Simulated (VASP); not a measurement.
# Mg5SnN2 (Cmcm) in VASP: single point with PBE

Aim: the single point of Mg5SnN2 with PBE.

All numbers are computed with VASP 6.6.1; they aren't measurements. Logs are shortened: lines on timing, memory, paths and dates and some standing lists are left out, and cuts for length are marked.

## (1) The cell of the first run

The structure is orthorhombic, space group Cmcm (No. 63). The conventional cell has a = 3.665 Å, b = 11.167 Å, c = 15.253 Å, α = 90.00°, β = 90.00°, γ = 90.00°. Within 2.7 Å of Mg (site symmetry m) lie 2 N at 2.04 to 2.07 Å and 1 Mg at 2.63 Å. Mg (site symmetry m) has 3 N at 2.06 to 2.17 Å and 2 Mg at 2.75 Å within 2.8 Å. Mg (site symmetry m2m) has 3 Sn at 2.97 to 3.25 Å and 8 Mg at 3.19 to 3.66 Å and 2 N at 3.43 Å within 3.9 Å. Within 3.8 Å of Sn (site symmetry m2m) lie 7 Mg at 2.85 to 3.35 Å and 2 Sn at 3.66 Å. Within 2.7 Å of N (site symmetry m) lie 5 Mg at 2.04 to 2.17 Å.

## (2) Single point, PBE

File INCAR:

```
SYSTEM = Mg5SnN2
  PREC = Accurate
  ENCUT = 600
  EDIFF = 1E-6
  ISMEAR = 0
  SIGMA = 0.15
  LREAL = .False.
  LASPH = .True.
  NELM = 120
  ALGO = Normal
  ISIF = 2
  LWAVE = .False.
  LCHARG = .False.
  GGA = PE
  NBANDS = 48
  GGA_COMPAT = .False.
```

File KPOINTS:

```
Automatic mesh
0
Gamma
  3 3 1
  0 0 0
```

File POSCAR:

```
Mg5SnN2
1.0
    1.8322904862     -5.5833946121      0.0000000000
    1.8322904862      5.5833946121      0.0000000000
    0.0000000000      0.0000000000     15.2531879998
Mg Sn N
10 2 4
Direct
    0.9732447403      0.0267552597      0.9161815954
    0.9732447403      0.0267552597      0.5838184046
    0.7071664082      0.2928335918      0.9402936037
    0.7071664082      0.2928335918      0.5597063963
    0.0267552597      0.9732447403      0.4161815954
    0.0267552597      0.9732447403      0.0838184046
    0.2928335918      0.7071664082      0.4402936037
    0.2928335918      0.7071664082      0.0597063963
    0.8526020290      0.1473979710      0.2500000000
    0.1473979710      0.8526020290      0.7500000000
    0.8564144895      0.1435855105      0.7500000000
    0.1435855105      0.8564144895      0.2500000000
    0.1369920124      0.8630079876      0.9748239996
    0.1369920124      0.8630079876      0.5251760004
    0.8630079876      0.1369920124      0.4748239996
    0.8630079876      0.1369920124      0.0251760004
```

Potentials or basis: VASP PAW PBE potentials, release 64 (Mg, Sn_d, N).

Launch:

```console
> cat potpaw_PBE.64/Mg/POTCAR potpaw_PBE.64/Sn_d/POTCAR potpaw_PBE.64/N/POTCAR > POTCAR
> mpirun -np 1 vasp_std > vasp.out
```

OUTCAR:

```text
SYSTEM = Mg5SnN2
   PREC = Accurate
   ENCUT = 600
   EDIFF = 1E-6
   ISMEAR = 0
   LREAL = .False.
   LASPH = .True.
   NELM = 120
   ISIF = 2
   GGA = PE

 ion  position               nearest neighbor table
   1  0.973  0.027  0.916-  13 2.04  16 2.07   6 2.63  11 2.85   3 2.99  10 3.19   3 3.21   3 3.21
                             8 3.49   8 3.49
   2  0.973  0.027  0.584-  14 2.04  15 2.07   5 2.63  11 2.85   4 2.99  10 3.19   4 3.21   4 3.21
                             7 3.49   7 3.49
   3  0.707  0.293  0.940-  13 2.06  13 2.06  16 2.17   8 2.75   8 2.75   1 2.99   1 3.21   1 3.21
                            11 3.35   6 3.49   6 3.49  10 3.50  10 3.50
   4  0.707  0.293  0.560-  14 2.06  14 2.06  15 2.17   7 2.75   7 2.75   2 2.99   2 3.21   2 3.21
                            11 3.35   5 3.49   5 3.49  10 3.50  10 3.50
   5  0.027  0.973  0.416-  15 2.04  14 2.07   2 2.63  12 2.85   7 2.99   9 3.19   7 3.21   7 3.21
                             4 3.49   4 3.49
   6  0.027  0.973  0.084-  16 2.04  13 2.07   1 2.63  12 2.85   8 2.99   9 3.19   8 3.21   8 3.21
                             3 3.49   3 3.49
   7  0.293  0.707  0.440-  15 2.06  15 2.06  14 2.17   4 2.75   4 2.75   5 2.99   5 3.21   5 3.21
                            12 3.35   2 3.49   2 3.49   9 3.50   9 3.50
   8  0.293  0.707  0.060-  16 2.06  16 2.06  13 2.17   3 2.75   3 2.75   6 2.99   6 3.21   6 3.21
                            12 3.35   1 3.49   1 3.49   9 3.50   9 3.50
   9  0.853  0.147  0.250-  12 2.97  12 2.97   6 3.19   5 3.19  12 3.25   8 3.50   7 3.50   8 3.50
                             7 3.50
  10  0.147  0.853  0.750-  11 2.97  11 2.97   2 3.19   1 3.19  11 3.25   4 3.50   3 3.50   4 3.50
                             3 3.50
  11  0.856  0.144  0.750-   1 2.85   2 2.85  10 2.97  10 2.97  10 3.25   3 3.35   4 3.35
  12  0.144  0.856  0.250-   5 2.85   6 2.85   9 2.97   9 2.97   9 3.25   7 3.35   8 3.35
  13  0.137  0.863  0.975-   1 2.04   3 2.06   3 2.06   6 2.07   8 2.17
  14  0.137  0.863  0.525-   2 2.04   4 2.06   4 2.06   5 2.07   7 2.17
  15  0.863  0.137  0.475-   5 2.04   7 2.06   7 2.06   2 2.07   4 2.17
  16  0.863  0.137  0.025-   6 2.04   8 2.06   8 2.06   1 2.07   3 2.17

  LATTYP: Found a base centered orthorhombic cell.
 ALAT       =     3.6645809724
 B/A-ratio  =     3.0472213081
 C/A-ratio  =     4.1623280028

  Lattice vectors:

 A1 = (   1.8322904862,  -5.5833946121,   0.0000000000)
 A2 = (   1.8322904862,   5.5833946121,   0.0000000000)
 A3 = (   0.0000000000,   0.0000000000,  15.2531879998)

Analysis of symmetry for initial positions (statically):
=====================================================================
 Subroutine PRICEL returns:
 Original cell was already a primitive cell.

 Routine SETGRP: Setting up the symmetry group for a
 base centered orthorhombic supercell.

 Subroutine GETGRP returns: Found  8 space group operations
 (whereof  4 operations were pure point group operations)
 out of a pool of  8 trial point group operations.

The static configuration has the point symmetry C_2h.
 The point group associated with its full space group is D_2h.

Analysis of symmetry for dynamics (positions and initial velocities):
=====================================================================
 Subroutine PRICEL returns:
 Original cell was already a primitive cell.

 Routine SETGRP: Setting up the symmetry group for a
 base centered orthorhombic supercell.

 Subroutine GETGRP returns: Found  8 space group operations
 (whereof  4 operations were pure point group operations)
 out of a pool of  8 trial point group operations.

The dynamic configuration has the point symmetry C_2h.
 The point group associated with its full space group is D_2h.

 Subroutine INISYM returns: Found  8 space group operations
 (whereof  4 operations are pure point group operations),
 and found     1 'primitive' translations

----------------------------------------------------------------------------------------

                                     Primitive cell

  volume of cell :     312.0925

  direct lattice vectors                    reciprocal lattice vectors
     1.832290486 -5.583394612  0.000000000     0.272882495 -0.089551256  0.000000000
     1.832290486  5.583394612  0.000000000     0.272882495  0.089551256  0.000000000
     0.000000000  0.000000000 15.253188000     0.000000000  0.000000000  0.065560065

  length of vectors
     5.876358041  5.876358041 15.253188000     0.287200772  0.287200772  0.065560065

  position of ions in fractional coordinates (direct lattice)
     0.973244740  0.026755260  0.916181595
     0.973244740  0.026755260  0.583818405
     0.707166408  0.292833592  0.940293604
     0.707166408  0.292833592  0.559706396
     0.026755260  0.973244740  0.416181595
     0.026755260  0.973244740  0.083818405
[... 8 lines left out ...]
     0.863007988  0.136992012  0.474824000
     0.863007988  0.136992012  0.025176000

  ion indices of the primitive-cell ions
   primitive index   ion index
                 1           1
                 2           2
                 3           3
                 4           4
                 5           5
                 6           6
[... 8 lines left out ...]
                15          15
                16          16

----------------------------------------------------------------------------------------

 KPOINTS: Automatic mesh

Automatic generation of k-mesh.
 Grid dimensions read from file:
 generate k-points for:    3    3    1

 Generating k-lattice:

  Cartesian coordinates                     Fractional coordinates (reciprocal lattice)
     0.090960832 -0.029850419  0.000000000     0.333333333 -0.000000000  0.000000000
     0.090960832  0.029850419  0.000000000    -0.000000000  0.333333333  0.000000000
     0.000000000  0.000000000  0.065560065     0.000000000  0.000000000  1.000000000

  Length of vectors
     0.095733591  0.095733591  0.065560065

  Shift w.r.t. Gamma in fractional coordinates (k-lattice)
     0.000000000  0.000000000  0.000000000

 Subroutine IBZKPT returns following result:
 ===========================================

 Found      4 irreducible k-points:

 Following reciprocal coordinates:
            Coordinates               Weight
  0.000000  0.000000  0.000000      1.000000
  0.333333  0.000000  0.000000      4.000000
  0.333333  0.333333  0.000000      2.000000
 -0.333333  0.333333  0.000000      2.000000
   k-points           NKPTS =      4   k-points in BZ     NKDIM =      4   number of bands    NBANDS=     48
   number of dos      NEDOS =    301   number of ions     NIONS =     16
   total plane-waves  NPLWV = 290304
   dimension x,y,z NGX =    48 NGY =   48 NGZ =  126
   dimension x,y,z NGXF=    96 NGYF=   96 NGZF=  252
   ions per type =              10   2   4
   NGX,Y,Z   is equivalent  to a cutoff of  13.58, 13.58, 13.73 a.u.
   NGXF,Y,Z  is equivalent  to a cutoff of  27.16, 27.16, 27.47 a.u.
 SYSTEM =  Mg5SnN2
   PREC   = accura    normal or accurate (medium, high low for compatibility)
   ISTART =      0    job   : 0-new  1-cont  2-samecut
   ICHARG =      2    charge: 1-file 2-atom 10-const
   ISPIN  =      1    spin polarized calculation?
   LNONCOLLINEAR =      F non collinear calculations
   LSORBIT =      F    spin-orbit coupling
   LASPH  =      T    aspherical Exc in radial PAW
   ENCUT  =  600.0 eV  44.10 Ry    6.64 a.u.  11.74 11.74 30.46*2*pi/ulx,y,z
   NELM   =    120;   NELMIN=  2; NELMDL= -5     # of ELM steps
   EDIFF  = 0.1E-05   stopping-criterion for ELM
   LREAL  =      F    real-space projection
   EDIFFG = 0.1E-04   stopping-criterion for IOM
   NSW    =      0    number of steps for IOM
   IBRION =     -1    ionic relax: 0-MD 1-quasi-New 2-CG
   NFREE  =      0    steps in history (QN), initial steepest desc. (CG)
   ISIF   =      2    stress and relaxation
   ISYM   =      2    0-nonsym 1-usesym 2-fastsym
   POTIM  = 0.5000    time-step for ionic-motion
   TEBEG  =    0.0;   TEEND  =   0.0 temperature during run
   PSTRESS=    0.0 pullay stress
   NELECT =      68.0000    total number of electrons
   NUPDOWN=      -1.0000    fix difference up-down
   EMIN   =  10.00;   EMAX   =-10.00  energy-range for DOS
   EFERMI =   0.00;   METHOD = LEGACY
   ISMEAR =     0;   SIGMA  =   0.15  broadening in eV -4-tet -1-fermi 0-gaus
   EFERMI_NEDOS =   21; number of points for ismear=-14 and -15
   IALGO  =     38    algorithm
   IMIX   =      4    mixing-type and parameters
     AMIX     =   0.40;   BMIX     =  1.00
     AMIX_MAG =   1.60;   BMIX_MAG =  1.00
  volume/ion in A,a.u.               =      19.51       131.63
  Fermi-wavevector in a.u.,A,eV,Ry     =   0.985107  1.861582 13.203579  0.970436
  Thomas-Fermi vector in A             =   2.116389
   LORBIT       =      0    0 simple, 1 ext, 2 COOP (PROOUT), +10 PAW based schemes
   GGA     = PE    functional components
   LHFCALC =     F    Hartree Fock is set to
   AEXX    =    0.0000 exact exchange contribution
   IVDW    =     0    specifies the selected vdW correction
   LEPSILON=     F    determine dielectric tensor
   LRPA    =     F    only Hartree local field effects (RPA)
 non-spin polarized calculation
 Gauss-broadening in eV      SIGMA  =   0.15
  energy-cutoff  :      600.00
  volume of cell :      312.09
 maximum number of plane-waves:     10445
   NGX = 23   NGY = 23   NGZ = 61

 number of electron      68.0000006 magnetization

 Free energy of the ion-electron system (eV)
  ---------------------------------------------------
  ext. energy  EPLUGINS =         0.00000000
  ---------------------------------------------------
  free energy    TOTEN  =       -62.06632176 eV

  energy without entropy =      -61.98411737  energy(sigma->0) =      -62.02521956

 E-fermi :   3.7784     XC(G=0):  -8.8725

 val. band max:        3.6788042889   @ k =  -0.3333   0.3333   0.0000
 cond. band min:       3.8051065655   @ k =  -0.3333   0.3333   0.0000
 fundamental gap:      0.1263022766
 Fermi energy:         3.7783595369

 k-point     1 :       0.0000    0.0000    0.0000
  band No.  band energies     occupation
      1     -17.5328      2.00000
      2     -17.5328      2.00000
      3     -17.5097      2.00000
      4     -17.5097      2.00000
      5     -17.4914      2.00000
      6     -17.4914      2.00000
[... 185 lines left out ...]
     45       8.1050      0.00000
     46       8.7869      0.00000
 [bands above 46 left out]

------------------------ aborting loop because EDIFF is reached ----------------------------------------

  FORCE on cell =-STRESS in cart. coord.  units (eV):
  Direction    XX          YY          ZZ          XY          YZ          ZX
  --------------------------------------------------------------------------------------
  -------------------------------------------------------------------------------------
  Total       -0.3764098     -0.4123346     -0.1354832      0.0000000      0.0000000      0.0000000
  in kB       -1.9323607     -2.1167865     -0.6955250      0.0000000      0.0000000      0.0000000
  external PRESSURE =      -1.5815574 kB  Pullay stress =       0.0000000 kB

 VOLUME and BASIS-vectors are now :
 -----------------------------------------------------------------------------
  energy-cutoff  :      600.00
  volume of cell :      312.09
      direct lattice vectors                 reciprocal lattice vectors
     1.832290486 -5.583394612  0.000000000     0.272882495 -0.089551256  0.000000000
     1.832290486  5.583394612  0.000000000     0.272882495  0.089551256  0.000000000
     0.000000000  0.000000000 15.253188000     0.000000000  0.000000000  0.065560065

 POSITION                                       TOTAL-FORCE (eV/Angst)
 -----------------------------------------------------------------------------------
      1.83229     -5.28462     13.97469         0.000000      0.001036      0.033091
      1.83229     -5.28462      8.90509         0.000000      0.001036     -0.033091
      1.83229     -2.31338     14.34248         0.000000      0.000459      0.028021
      1.83229     -2.31338      8.53731         0.000000      0.000459     -0.028021
      1.83229      5.28462      6.34810         0.000000     -0.001036      0.033091
      1.83229      5.28462      1.27850         0.000000     -0.001036     -0.033091
[... 8 lines left out ...]
      1.83229     -4.05363      7.24258         0.000000      0.011350     -0.009505
      1.83229     -4.05363      0.38401         0.000000      0.011350      0.009505
 -----------------------------------------------------------------------------------
    total drift:                                0.000000     -0.000000     -0.000000

  FREE ENERGIE OF THE ION-ELECTRON SYSTEM (eV)
  ---------------------------------------------------
  free  energy   TOTEN  =       -62.0663217597 eV

  energy  without entropy=      -61.9841173668  energy(sigma->0) =      -62.02521956
```

Run time: 3.5 min. Hardware: 1 thread of Intel Xeon (Emerald Rapids), shared host; peak memory 0.63 GiB.

Results:

```
Free energy            : -62.0663 eV
Pressure               : -0.2 GPa
Largest force          : 0.033 eV/Å
Band gap on the k mesh : 0.04 eV (least direct gap 0.47 eV)
```

Forces on the atoms (eV/Å):
```
Mg   0.000  0.001  0.033
Mg   0.000  0.001 -0.033
Mg   0.000  0.000  0.028
Mg   0.000  0.000 -0.028
Mg   0.000 -0.001  0.033
Mg   0.000 -0.001 -0.033
Mg   0.000  0.000  0.028
Mg   0.000  0.000 -0.028
Mg   0.000  0.007  0.000
Mg   0.000 -0.007  0.000
Sn   0.000  0.006  0.000
Sn   0.000 -0.006  0.000
N    0.000 -0.011 -0.010
N    0.000 -0.011  0.010
N    0.000  0.011 -0.010
N    0.000  0.011  0.010
```

Stress tensor (GPa, compression positive):
```
-0.19  0.00  0.00
 0.00 -0.21  0.00
 0.00  0.00 -0.07
```

Levels at points of the mesh, in eV from the valence-band top:
| k point | band 30 | band 31 | band 32 | band 33 | band 34 | band 35 | band 36 | band 37 | band 38 | band 39 |
| --- | --- | --- | --- | --- | --- | --- | --- | --- | --- | --- |
| (0.00, 0.00, 0.00) | -1.96 | -1.93 | -1.58 | -1.51 | -1.48 | 0.09 | 1.01 | 1.16 | 1.46 | 2.14 |

Caveat: the k points lie up to 0.60 Å⁻¹ apart; the smearing spreads over this small gap; spin-orbit coupling is left out, which moves the levels of the heavy elements.

The gap in the log of VASP goes by the Fermi energy; the results here count the filled bands.